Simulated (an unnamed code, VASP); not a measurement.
## Two plane-wave programs on Mg2Sn

```
Sn Mg
1.0
     0.00000    3.48133    3.48133
     3.48133    0.00000    3.48133
     3.48133    3.48133    0.00000
Sn Mg
1 2
Direct
  0.00000 0.00000 0.00000
  0.25000 0.25000 0.25000
  0.75000 0.75000 0.75000
```

Change from the starting cell: hydrostatic strain +3.0%.

Alike in both runs: task single point; functional r2SCAN; k mesh 6 × 6 × 6; occupations fermi-dirac, width 0.02 eV; non-collinear spin, spin-orbit coupling.

|  | VASP | unnamed code |
| --- | --- | --- |
| version | VASP 6.6.1 | unnamed code |
| potentials or method | VASP PAW PBE potentials, release 64 (Sn_d, Mg) | plane waves, PAW |
| plane-wave cutoff (eV) | 660 | 500 |
| valence electrons in the cell | 18 | 34 |

The unnamed code gave:

```
pressure (GPa) : -3.4
```

Task: What did VASP give for the same quantities?

Result: Pressure (GPa): -3.6.

VASP's potentials were made for PBE, not for r2SCAN. With one functional, cell and mesh, what is left measures potentials, basis and numerics. VASP's potentials hold 18 valence electrons a cell and the unnamed code's 34, so a difference there can come from the potentials and not from the codes.

How long it took:

|  | VASP | unnamed code |
| --- | --- | --- |
| wall time | not given | 8.2 s |
| run on | 1 core | 2 threads |
| processor | Intel Xeon 6975P-C (Granite Rapids) | AMD EPYC 7R13 (Zen 3) |
| GPUs | none | 1 NVIDIA H100 GPU |
| launch command | `mpirun -np 1 vasp_ncl > vasp.out` | not recorded |

Each run was timed once on a shared host, so it is rough. A run may also have computed things that aren't shown. The unnamed code was a development build.
